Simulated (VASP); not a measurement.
# BN (P6_3mc) in VASP: notebook

The runs below take BN through single point, with PBE.

All numbers are computed with VASP 6.6.1; they aren't measurements. Logs are shortened: lines on timing, memory, paths and dates and some standing lists are left out, and cuts for length are marked.

**1. The cell of the first run**

Symmetry: P6_3mc, No. 186, hexagonal system. The conventional cell has a = 2.536 Å, b = 2.536 Å, c = 4.199 Å, α = 90.00°, β = 90.00°, γ = 120.00°. Within 2.1 Å of B (site symmetry 3m) lie 4 N at 1.56 to 1.57 Å. N (site symmetry 3m) has 4 B at 1.56 to 1.57 Å within 2.1 Å.

**2. Single point, PBE**

Input file INCAR:

```
ALGO = Normal ; EDIFF = 1E-6
ENCUT = 600 ; GGA = PE
GGA_COMPAT = False ; ISIF = 2
ISMEAR = 0 ; LASPH = True
LCHARG = True ; LELF = True
LREAL = False ; LVHAR = True
LWAVE = False ; NBANDS = 16
NELM = 120 ; PREC = Accurate
SIGMA = 0.02
```

Input file KPOINTS:

```
k-points
0
Gamma
  9 9 4
```

Input file POSCAR:

```
BN
1.0
    2.5360000000      0.0000000000      0.0000000000
   -1.2680000000      2.1962404240      0.0000000000
    0.0000000000      0.0000000000      4.1990000000
B N
2 2
Direct
    0.6666666667      0.3333333333      0.0000000000
    0.3333333333      0.6666666667      0.5000000000
    0.6666666667      0.3333333333      0.3750000000
    0.3333333333      0.6666666667      0.8750000000
```

Potentials or basis: VASP PAW PBE potentials, release 64 (B, N).

Run with:

```
$ cat potpaw_PBE.64/B/POTCAR potpaw_PBE.64/N/POTCAR > POTCAR
$ mpirun -np 1 vasp_std > vasp.out
```

OUTCAR:

```text
EDIFF = 1E-6
   ENCUT = 600
   GGA = PE
   ISIF = 2
   ISMEAR = 0
   LASPH = True
   LREAL = False
   NELM = 120
   PREC = Accurate

 ion  position               nearest neighbor table
   1  0.667  0.333  0.000-   4 1.56   4 1.56   4 1.56   3 1.57
   2  0.333  0.667  0.500-   3 1.56   3 1.56   3 1.56   4 1.57
   3  0.667  0.333  0.375-   2 1.56   2 1.56   2 1.56   1 1.57
   4  0.333  0.667  0.875-   1 1.56   1 1.56   1 1.56   2 1.57

  LATTYP: Found a hexagonal cell.
 ALAT       =     2.5360000000
 C/A-ratio  =     1.6557570978

  Lattice vectors:

 A1 = (   2.5360000000,   0.0000000000,   0.0000000000)
 A2 = (  -1.2680000000,   2.1962404240,   0.0000000000)
 A3 = (   0.0000000000,   0.0000000000,   4.1990000000)

Analysis of symmetry for initial positions (statically):
=====================================================================
 Subroutine PRICEL returns:
 Original cell was already a primitive cell.

 Routine SETGRP: Setting up the symmetry group for a
 hexagonal supercell.

 Subroutine GETGRP returns: Found 12 space group operations
 (whereof  6 operations were pure point group operations)
 out of a pool of 24 trial point group operations.

The static configuration has the point symmetry C_3v.
 The point group associated with its full space group is C_6v.

Analysis of symmetry for dynamics (positions and initial velocities):
=====================================================================
 Subroutine PRICEL returns:
 Original cell was already a primitive cell.

 Routine SETGRP: Setting up the symmetry group for a
 hexagonal supercell.

 Subroutine GETGRP returns: Found 12 space group operations
 (whereof  6 operations were pure point group operations)
 out of a pool of 24 trial point group operations.

The dynamic configuration has the point symmetry C_3v.
 The point group associated with its full space group is C_6v.

 Subroutine INISYM returns: Found 12 space group operations
 (whereof  6 operations are pure point group operations),
 and found     1 'primitive' translations

----------------------------------------------------------------------------------------

                                     Primitive cell

  volume of cell :      23.3870

  direct lattice vectors                    reciprocal lattice vectors
     2.536000000  0.000000000  0.000000000     0.394321767  0.227661778  0.000000000
    -1.268000000  2.196240424  0.000000000     0.000000000  0.455323556  0.000000000
     0.000000000  0.000000000  4.199000000     0.000000000  0.000000000  0.238151941

  length of vectors
     2.536000000  2.536000000  4.199000000     0.455323556  0.455323556  0.238151941

  position of ions in fractional coordinates (direct lattice)
     0.666666667  0.333333333  0.000000000
     0.333333333  0.666666667  0.500000000
     0.666666667  0.333333333  0.375000000
     0.333333333  0.666666667  0.875000000

  ion indices of the primitive-cell ions
   primitive index   ion index
                 1           1
                 2           2
                 3           3
                 4           4

----------------------------------------------------------------------------------------

 KPOINTS: k-points

Automatic generation of k-mesh.
 Grid dimensions read from file:
 generate k-points for:    9    9    4

 Generating k-lattice:

  Cartesian coordinates                     Fractional coordinates (reciprocal lattice)
     0.043813530  0.025295753  0.000000000     0.111111111  0.000000000  0.000000000
     0.000000000  0.050591506  0.000000000     0.000000000  0.111111111  0.000000000
     0.000000000  0.000000000  0.059537985     0.000000000  0.000000000  0.250000000

  Length of vectors
     0.050591506  0.050591506  0.059537985

  Shift w.r.t. Gamma in fractional coordinates (k-lattice)
     0.000000000  0.000000000  0.000000000

 Subroutine IBZKPT returns following result:
 ===========================================

 Found     36 irreducible k-points:

 Following reciprocal coordinates:
            Coordinates               Weight
  0.000000  0.000000  0.000000      1.000000
  0.111111  0.000000  0.000000      6.000000
  0.222222  0.000000  0.000000      6.000000
  0.333333  0.000000  0.000000      6.000000
  0.444444  0.000000  0.000000      6.000000
  0.111111  0.111111  0.000000      6.000000
[... 16 lines left out ...]
  0.333333  0.222222  0.250000     24.000000
  0.333333  0.333333  0.250000      4.000000
 [... further k-points ...]
   k-points           NKPTS =     36   k-points in BZ     NKDIM =     36   number of bands    NBANDS=     16
   number of dos      NEDOS =    301   number of ions     NIONS =      4
   total plane-waves  NPLWV =  14400
   dimension x,y,z NGX =    20 NGY =   20 NGZ =   36
   dimension x,y,z NGXF=    40 NGYF=   40 NGZF=   72
   ions per type =               2   2
   NGX,Y,Z   is equivalent  to a cutoff of  13.11, 13.11, 14.25 a.u.
   NGXF,Y,Z  is equivalent  to a cutoff of  26.22, 26.22, 28.51 a.u.
 SYSTEM =  unknown system
   PREC   = accura    normal or accurate (medium, high low for compatibility)
   ISTART =      0    job   : 0-new  1-cont  2-samecut
   ICHARG =      2    charge: 1-file 2-atom 10-const
   ISPIN  =      1    spin polarized calculation?
   LNONCOLLINEAR =      F non collinear calculations
   LSORBIT =      F    spin-orbit coupling
   LASPH  =      T    aspherical Exc in radial PAW
   ENCUT  =  600.0 eV  44.10 Ry    6.64 a.u.   5.07  5.07  8.39*2*pi/ulx,y,z
   NELM   =    120;   NELMIN=  2; NELMDL= -5     # of ELM steps
   EDIFF  = 0.1E-05   stopping-criterion for ELM
   LREAL  =      F    real-space projection
   EDIFFG = 0.1E-04   stopping-criterion for IOM
   NSW    =      0    number of steps for IOM
   IBRION =     -1    ionic relax: 0-MD 1-quasi-New 2-CG
   NFREE  =      0    steps in history (QN), initial steepest desc. (CG)
   ISIF   =      2    stress and relaxation
   ISYM   =      2    0-nonsym 1-usesym 2-fastsym
   POTIM  = 0.5000    time-step for ionic-motion
   TEBEG  =    0.0;   TEEND  =   0.0 temperature during run
   PSTRESS=    0.0 pullay stress
   NELECT =      16.0000    total number of electrons
   NUPDOWN=      -1.0000    fix difference up-down
   EMIN   =  10.00;   EMAX   =-10.00  energy-range for DOS
   EFERMI =   0.00;   METHOD = LEGACY
   ISMEAR =     0;   SIGMA  =   0.02  broadening in eV -4-tet -1-fermi 0-gaus
   EFERMI_NEDOS =   21; number of points for ismear=-14 and -15
   IALGO  =     38    algorithm
   IMIX   =      4    mixing-type and parameters
     AMIX     =   0.40;   BMIX     =  1.00
     AMIX_MAG =   1.60;   BMIX_MAG =  1.00
  volume/ion in A,a.u.               =       5.85        39.46
  Fermi-wavevector in a.u.,A,eV,Ry     =   1.442524  2.725976 28.312044  2.080877
  Thomas-Fermi vector in A             =   2.561035
   LORBIT       =      0    0 simple, 1 ext, 2 COOP (PROOUT), +10 PAW based schemes
   GGA     = PE    functional components
   LHFCALC =     F    Hartree Fock is set to
   AEXX    =    0.0000 exact exchange contribution
   IVDW    =     0    specifies the selected vdW correction
   LEPSILON=     F    determine dielectric tensor
   LRPA    =     F    only Hartree local field effects (RPA)
 non-spin polarized calculation
 Gauss-broadening in eV      SIGMA  =   0.02
  energy-cutoff  :      600.00
  volume of cell :       23.39
 maximum number of plane-waves:       801
   NGX = 11   NGY = 11   NGZ = 17

 number of electron      16.0000003 magnetization

 Free energy of the ion-electron system (eV)
  ---------------------------------------------------
  ext. energy  EPLUGINS =         0.00000000
  ---------------------------------------------------
  free energy    TOTEN  =       -34.82631150 eV

  energy without entropy =      -34.82631150  energy(sigma->0) =      -34.82631150

 E-fermi :   7.7721     XC(G=0): -12.8633

 val. band max:        7.6801165527   @ k =   0.0000   0.0000   0.0000
 cond. band min:      12.8796395185   @ k =   0.3333   0.3333   0.0000
 fundamental gap:      5.1995229659
 Fermi energy:         7.7720573014

 k-point     1 :       0.0000    0.0000    0.0000
  band No.  band energies     occupation
      1     -12.8384      2.00000
      2      -8.6449      2.00000
      3      -3.3279      2.00000
      4       5.5457      2.00000
      5       5.5457      2.00000
      6       7.4317      2.00000
[... 8 lines left out ...]
     15      19.6663      0.00000
     16      24.0210      0.00000

 k-point     2 :       0.1111    0.0000    0.0000
  band No.  band energies     occupation
      1     -12.5678      2.00000
      2      -8.4379      2.00000
      3      -3.0596      2.00000
      4       4.3628      2.00000
      5       5.0617      2.00000
      6       6.6979      2.00000
[... 8 lines left out ...]
     15      20.4390      0.00000
     16      23.6004      0.00000

 k-point     3 :       0.2222    0.0000    0.0000
  band No.  band energies     occupation
      1     -11.7720      2.00000
      2      -7.8737      2.00000
      3      -2.2748      2.00000
      4       1.8465      2.00000
      5       4.0804      2.00000
      6       4.5076      2.00000
[... 8 lines left out ...]
     15      22.2683      0.00000
     16      22.9730      0.00000

 k-point     4 :       0.3333    0.0000    0.0000
  band No.  band energies     occupation
      1     -10.5191      2.00000
      2      -7.2207      2.00000
      3      -1.0759      2.00000
      4      -0.5807      2.00000
      5       2.1149      2.00000
      6       3.2036      2.00000
[... 8 lines left out ...]
     15      23.6235      0.00000
     16      24.2417      0.00000

 k-point     5 :       0.4444    0.0000    0.0000
  band No.  band energies     occupation
      1      -9.0711      2.00000
      2      -7.2223      2.00000
      3      -1.8139      2.00000
      4       0.0226      2.00000
      5       0.5377      2.00000
      6       2.7149      2.00000
[... 8 lines left out ...]
     15      24.1352      0.00000
     16      25.5007      0.00000

 k-point     6 :       0.1111    0.1111    0.0000
  band No.  band energies     occupation
      1     -12.0342      2.00000
      2      -8.0499      2.00000
      3      -2.5322      2.00000
      4       2.8454      2.00000
      5       3.8158      2.00000
      6       5.5185      2.00000
[... 8 lines left out ...]
     15      22.1069      0.00000
     16      23.1444      0.00000
[... 267 lines left out ...]
 k-point    21 :       0.4444    0.1111    0.2500
  band No.  band energies     occupation
      1      -8.3234      2.00000
      2      -7.4229      2.00000
      3      -2.3076      2.00000
      4      -1.0742      2.00000
      5       1.7107      2.00000
      6       2.7142      2.00000
[... 8 lines left out ...]
     15      24.0442      0.00000
     16      25.2062      0.00000

 k-point    22 :       0.2222    0.2222    0.2500
  band No.  band energies     occupation
      1      -9.5005      2.00000
      2      -7.5233      2.00000
      3      -0.9114      2.00000
      4       0.2042      2.00000
      5       1.6615      2.00000
      6       1.8425      2.00000
[... 8 lines left out ...]
     15      22.9964      0.00000
     16      23.8696      0.00000

 k-point    23 :       0.3333    0.2222    0.2500
  band No.  band energies     occupation
      1      -8.2342      2.00000
      2      -7.1878      2.00000
      3      -1.6303      2.00000
      4      -0.6504      2.00000
      5       0.4573      2.00000
      6       2.2828      2.00000
[... 8 lines left out ...]
     15      23.5726      0.00000
     16      24.4734      0.00000

 k-point    24 :       0.3333    0.3333    0.2500
  band No.  band energies     occupation
      1      -7.3985      2.00000
      2      -7.3985      2.00000
      3      -1.2542      2.00000
      4      -0.5957      2.00000
      5      -0.5957      2.00000
      6       1.3406      2.00000
[... 8 lines left out ...]
     15      24.2310      0.00000
     16      24.2310      0.00000

 [... further k-points ...]

------------------------ aborting loop because EDIFF is reached ----------------------------------------

  FORCE on cell =-STRESS in cart. coord.  units (eV):
  Direction    XX          YY          ZZ          XY          YZ          ZX
  --------------------------------------------------------------------------------------
  -------------------------------------------------------------------------------------
  Total        1.2266001      1.2266001      1.0493080     -0.0000000      0.0000000      0.0000000
  in kB       84.0308177     84.0308177     71.8850482     -0.0000000      0.0000000      0.0000000
  external PRESSURE =      79.9822279 kB  Pullay stress =       0.0000000 kB

 VOLUME and BASIS-vectors are now :
 -----------------------------------------------------------------------------
  energy-cutoff  :      600.00
  volume of cell :       23.39
      direct lattice vectors                 reciprocal lattice vectors
     2.536000000  0.000000000  0.000000000     0.394321767  0.227661778  0.000000000
    -1.268000000  2.196240424  0.000000000     0.000000000  0.455323556  0.000000000
     0.000000000  0.000000000  4.199000000     0.000000000  0.000000000  0.238151941

 POSITION                                       TOTAL-FORCE (eV/Angst)
 -----------------------------------------------------------------------------------
      1.26800      0.73208      0.00000        -0.000000      0.000000      0.057317
     -0.00000      1.46416      2.09950        -0.000000     -0.000000      0.057317
      1.26800      0.73208      1.57462        -0.000000      0.000000     -0.057317
     -0.00000      1.46416      3.67413         0.000000     -0.000000     -0.057317
 -----------------------------------------------------------------------------------
    total drift:                                0.000000     -0.000000     -0.000239

  FREE ENERGIE OF THE ION-ELECTRON SYSTEM (eV)
  ---------------------------------------------------
  free  energy   TOTEN  =       -34.8263114986 eV

  energy  without entropy=      -34.8263114986  energy(sigma->0) =      -34.82631150
```

Wall time 18 s (1 thread of Intel Xeon (Emerald Rapids), shared host); peak memory 0.14 GiB.

Results:

```
Free energy            : -34.8263 eV
Pressure               : 8.0 GPa
Largest force          : 0.057 eV/Å
Band gap on the k mesh : 5.20 eV (least direct gap 8.35 eV)
```

Forces on the atoms (eV/Å):
```
B    0.000  0.000  0.057
B    0.000  0.000  0.057
N    0.000  0.000 -0.057
N    0.000  0.000 -0.057
```

Levels at points of the mesh, in eV from the valence-band top:
| k point | band 4 | band 5 | band 6 | band 7 | band 8 | band 9 | band 10 | band 11 | band 12 | band 13 |
| --- | --- | --- | --- | --- | --- | --- | --- | --- | --- | --- |
| (0.00, 0.00, 0.00) | -2.13 | -2.13 | -0.25 | 0.00 | 0.00 | 8.44 | 8.44 | 8.62 | 9.69 | 10.97 |
| (0.00, 0.00, 0.50) | -5.75 | -1.18 | -1.18 | -1.18 | -1.18 | 9.61 | 9.61 | 10.00 | 10.00 | 10.00 |

Caveat: the cell stands under pressure.

[end of part 1 of 2]
